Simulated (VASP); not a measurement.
# CsZn2Se6 (P4/mmm) in VASP: a series of runs

CsZn2Se6 is run at these levels: PBE; tasks: single point.

Everything below comes from runs of VASP 6.6.1. Logs are shortened: lines on timing, memory, paths and dates and some standing lists are left out, and cuts for length are marked.

## (1) The cell of the first run

It takes space group P4/mmm (No. 123, tetragonal). The conventional cell has a = 7.598 Å, b = 7.598 Å, c = 5.373 Å, α = 90.00°, β = 90.00°, γ = 90.00°. Cs (site symmetry 4/mmm) has 12 Se at 3.80 Å and 8 Zn at 4.65 Å within 5.0 Å. Within 3.5 Å of Zn (site symmetry mmm) lie 6 Se at 2.69 Å. Within 3.5 Å of Se (site symmetry mmm) lie 2 Zn at 2.69 Å. Within 3.5 Å of Se (site symmetry m2m) lie 2 Zn at 2.69 Å.

## (2) Single point, PBE (atoms taken out)

The input, INCAR:

```
PREC     = Accurate       # precision mode
ENCUT    = 520            # plane-wave cutoff, eV
EDIFF    = 1E-7           # SCF threshold, eV
ISMEAR   = 0              # smearing method
SIGMA    = 0.1            # smearing width, eV
LREAL    = False          # projectors in reciprocal space
LASPH    = True           # aspherical terms in the spheres
NELM     = 80             # most SCF steps
ALGO     = Normal         # electronic algorithm
ISIF     = 2              # what is computed and relaxed
LWAVE    = False          # write WAVECAR
LCHARG   = True           # write CHGCAR
GGA      = PE             # functional
LELF     = True           # ELF
LVHAR    = True         
NBANDS   = 44             # bands
```

The input, KPOINTS:

```
regular mesh
0
Gamma
  2 2 4
```

The input, POSCAR:

```
CsZn2Se6
1.0
    7.5984216400      0.0000000000      0.0000000000
    0.0000000000      7.5984216400      0.0000000000
    0.0000000000      0.0000000000      5.3728954700
Cs Zn Se
1 2 6
Direct
    0.5000000000      0.5000000000      0.5000000000
    0.0000000000      0.5000000000      0.0000000000
    0.5000000000      0.0000000000      0.0000000000
    0.0000000000      0.5000000000      0.5000000000
    0.5000000000      0.0000000000      0.5000000000
    0.2500000000      0.7500000000      0.0000000000
    0.7500000000      0.2500000000      0.0000000000
    0.2500000000      0.2500000000      0.0000000000
    0.7500000000      0.7500000000      0.0000000000
```

Potentials or basis: VASP PAW PBE potentials, release 64 (Cs_sv, Zn, Se).

Launch:

```bash
> cat potpaw_PBE.64/Cs_sv/POTCAR potpaw_PBE.64/Zn/POTCAR potpaw_PBE.64/Se/POTCAR > POTCAR
> mpirun -np 1 vasp_std > vasp.out
```

OUTCAR:

```text
PREC = Accurate
   ENCUT = 520
   EDIFF = 1E-7
   ISMEAR = 0
   LREAL = False
   LASPH = True
   NELM = 80
   ISIF = 2
   GGA = PE

 ion  position               nearest neighbor table
   1  0.500  0.500  0.500-
   2  0.000  0.500  0.000-   6 2.69   7 2.69   8 2.69   9 2.69   4 2.69   4 2.69
   3  0.500  0.000  0.000-   6 2.69   7 2.69   8 2.69   9 2.69   5 2.69   5 2.69
   4  0.000  0.500  0.500-   2 2.69   2 2.69
   5  0.500  0.000  0.500-   3 2.69   3 2.69
   6  0.250  0.750  0.000-   2 2.69   3 2.69
   7  0.750  0.250  0.000-   2 2.69   3 2.69
   8  0.250  0.250  0.000-   2 2.69   3 2.69
   9  0.750  0.750  0.000-   2 2.69   3 2.69

  LATTYP: Found a simple tetragonal cell.
 ALAT       =     7.5984216400
 C/A-ratio  =     0.7071067815

  Lattice vectors:

 A1 = (   7.5984216400,   0.0000000000,   0.0000000000)
 A2 = (   0.0000000000,   7.5984216400,   0.0000000000)
 A3 = (   0.0000000000,   0.0000000000,   5.3728954700)

Analysis of symmetry for initial positions (statically):
=====================================================================
 Subroutine PRICEL returns:
 Original cell was already a primitive cell.

 Routine SETGRP: Setting up the symmetry group for a
 simple tetragonal supercell.

 Subroutine GETGRP returns: Found 16 space group operations
 (whereof 16 operations were pure point group operations)
 out of a pool of 16 trial point group operations.

The static configuration has the point symmetry D_4h.

Analysis of symmetry for dynamics (positions and initial velocities):
=====================================================================
 Subroutine PRICEL returns:
 Original cell was already a primitive cell.

 Routine SETGRP: Setting up the symmetry group for a
 simple tetragonal supercell.

 Subroutine GETGRP returns: Found 16 space group operations
 (whereof 16 operations were pure point group operations)
 out of a pool of 16 trial point group operations.

The dynamic configuration has the point symmetry D_4h.

 Subroutine INISYM returns: Found 16 space group operations
 (whereof 16 operations are pure point group operations),
 and found     1 'primitive' translations

[... 92 lines left out ...]
   EDIFF  = 0.1E-06   stopping-criterion for ELM
   LREAL  =      F    real-space projection
   EDIFFG = 0.1E-05   stopping-criterion for IOM
   NSW    =      0    number of steps for IOM
   IBRION =     -1    ionic relax: 0-MD 1-quasi-New 2-CG
   NFREE  =      0    steps in history (QN), initial steepest desc. (CG)
   ISIF   =      2    stress and relaxation
   ISYM   =      2    0-nonsym 1-usesym 2-fastsym
   POTIM  = 0.5000    time-step for ionic-motion
   TEBEG  =    0.0;   TEEND  =   0.0 temperature during run
   PSTRESS=    0.0 pullay stress
   NELECT =      69.0000    total number of electrons
   NUPDOWN=      -1.0000    fix difference up-down
   EMIN   =  10.00;   EMAX   =-10.00  energy-range for DOS
   EFERMI =   0.00;   METHOD = LEGACY
   ISMEAR =     0;   SIGMA  =   0.10  broadening in eV -4-tet -1-fermi 0-gaus
   EFERMI_NEDOS =   21; number of points for ismear=-14 and -15
   IALGO  =     38    algorithm
   IMIX   =      4    mixing-type and parameters
     AMIX     =   0.40;   BMIX     =  1.00
     AMIX_MAG =   1.60;   BMIX_MAG =  1.00
  volume/ion in A,a.u.               =      34.47       232.60
  Fermi-wavevector in a.u.,A,eV,Ry     =   0.991911  1.874440 13.386607  0.983888
  Thomas-Fermi vector in A             =   2.123686
   LORBIT       =      0    0 simple, 1 ext, 2 COOP (PROOUT), +10 PAW based schemes
   GGA     = PE    functional components
   LHFCALC =     F    Hartree Fock is set to
   AEXX    =    0.0000 exact exchange contribution
   IVDW    =     0    specifies the selected vdW correction
   LEPSILON=     F    determine dielectric tensor
   LRPA    =     F    only Hartree local field effects (RPA)
 non-spin polarized calculation
 Gauss-broadening in eV      SIGMA  =   0.10
  energy-cutoff  :      520.00
  volume of cell :      310.21
 maximum number of plane-waves:      8392
 NGX is ok and might be reduce to    60

 number of electron      69.0000017 magnetization

 Free energy of the ion-electron system (eV)
  ---------------------------------------------------
  ext. energy  EPLUGINS =         0.00000000
  ---------------------------------------------------
  free energy    TOTEN  =       -22.29724214 eV

  energy without entropy =      -22.21297148  energy(sigma->0) =      -22.25510681

 E-fermi :  -0.0910     XC(G=0):  -7.9096

 val. band max:       -0.1106050106   @ k =   0.5000   0.0000   0.2500
 cond. band min:      -0.0737056365   @ k =   0.5000   0.0000   0.5000
 fundamental gap:      0.0368993741
 Fermi energy:        -0.0910174828

 k-point     1 :       0.0000    0.0000    0.0000
  band No.  band energies     occupation
      1     -20.2604      2.00000
      2     -12.5519      2.00000
      3     -11.8454      2.00000
      4     -11.8445      2.00000
      5     -11.8445      2.00000
      6     -11.5645      2.00000
[... 412 lines left out ...]
     43       5.4734      0.00000
     44       5.5325      0.00000

------------------------ aborting loop because EDIFF is reached ----------------------------------------

  FORCE on cell =-STRESS in cart. coord.  units (eV):
  Direction    XX          YY          ZZ          XY          YZ          ZX
  --------------------------------------------------------------------------------------
  -------------------------------------------------------------------------------------
  Total       -7.9808920     -7.9808920     -6.5452815      0.0000000      0.0000000      0.0000000
  in kB      -41.2198920    -41.2198920    -33.8052182      0.0000000      0.0000000      0.0000000
  external PRESSURE =     -38.7483340 kB  Pullay stress =       0.0000000 kB

 VOLUME and BASIS-vectors are now :
 -----------------------------------------------------------------------------
  energy-cutoff  :      520.00
  volume of cell :      310.21
      direct lattice vectors                 reciprocal lattice vectors
     7.598421640  0.000000000  0.000000000     0.131606279  0.000000000  0.000000000
     0.000000000  7.598421640  0.000000000     0.000000000  0.131606279  0.000000000
     0.000000000  0.000000000  5.372895470     0.000000000  0.000000000  0.186119385

 POSITION                                       TOTAL-FORCE (eV/Angst)
 -----------------------------------------------------------------------------------
      3.79921      3.79921      2.68645         0.000000      0.000000     -0.000000
      0.00000      3.79921      0.00000         0.000000      0.000000     -0.000000
      3.79921      0.00000      0.00000         0.000000      0.000000     -0.000000
      0.00000      3.79921      2.68645         0.000000      0.000000     -0.000000
      3.79921      0.00000      2.68645         0.000000      0.000000     -0.000000
      1.89961      5.69882      0.00000        -0.036889      0.036889     -0.000000
      5.69882      1.89961      0.00000         0.036889     -0.036889     -0.000000
      1.89961      1.89961      0.00000        -0.036889     -0.036889      0.000000
      5.69882      5.69882      0.00000         0.036889      0.036889      0.000000
 -----------------------------------------------------------------------------------
    total drift:                                0.000000     -0.000000     -0.000000

  FREE ENERGIE OF THE ION-ELECTRON SYSTEM (eV)
  ---------------------------------------------------
  free  energy   TOTEN  =       -22.2972421391 eV

  energy  without entropy=      -22.2129714790  energy(sigma->0) =      -22.25510681
```

stdout:

```text
POSCAR found type information on POSCAR CsZnSe
 POSCAR found :  3 types and       9 ions
 scaLAPACK will be used
 LDA part: xc-table for (Slater+PW92), standard interpolation
 POSCAR, INCAR and KPOINTS ok, starting setup
 FFT: planning ... GRIDC
 FFT: planning ... GRID_SOFT
 FFT: planning ... GRID
 WAVECAR not read
 entering main loop
```

Wall time 2.6 min (1 thread of Intel Xeon Platinum 8124M at 3.00GHz (Skylake/Cascade Lake), shared host); peak memory 0.43 GiB.

Results:

| Property | Result |
| --- | --- |
| Free energy | -22.2972 eV |
| Pressure | -3.9 GPa |
| Largest force | 0.052 eV/Å |
| Band gap on the k mesh | zero (an odd number of electrons rules out a gap without spin polarisation) |

Forces on the atoms (eV/Å):
```
Cs   0.000  0.000  0.000
Zn   0.000  0.000  0.000
Zn   0.000  0.000  0.000
Se   0.000  0.000  0.000
Se   0.000  0.000  0.000
Se  -0.037  0.037  0.000
Se   0.037 -0.037  0.000
Se  -0.037 -0.037  0.000
Se   0.037  0.037  0.000
```

Levels at points of the mesh, in eV from the Fermi level:
```
           k point  band 32  band 33  band 34  band 35  band 36  band 37
(0.00, 0.00, 0.00)    -0.40    -0.40    -0.24     0.06     0.06     0.08
(0.50, 0.00, 0.00)    -0.61    -0.38    -0.32    -0.26    -0.26     0.13
(0.50, 0.50, 0.00)    -0.78    -0.70    -0.61    -0.30    -0.20    -0.20
(0.00, 0.00, 0.50)    -0.25    -0.25     0.16     0.24     0.51     0.56
(0.50, 0.00, 0.50)    -0.43    -0.18     0.02     0.03     0.12     0.16
(0.50, 0.50, 0.50)    -0.91    -0.87    -0.65     0.20     0.20     0.48
```

Caveat: the k points lie up to 0.41 Å⁻¹ apart, too coarse for converged energies and pressures of a metal; the cell differs from its parent crystal (atoms taken out); spin-orbit coupling is left out, which moves the levels of the heavy elements; an odd number of electrons without spin polarisation forces a metal; a magnetic or distorted state may lie lower.

(Part 1 of 2 ends here.)

The gap in the log of VASP goes by the Fermi energy; the results here count the filled bands.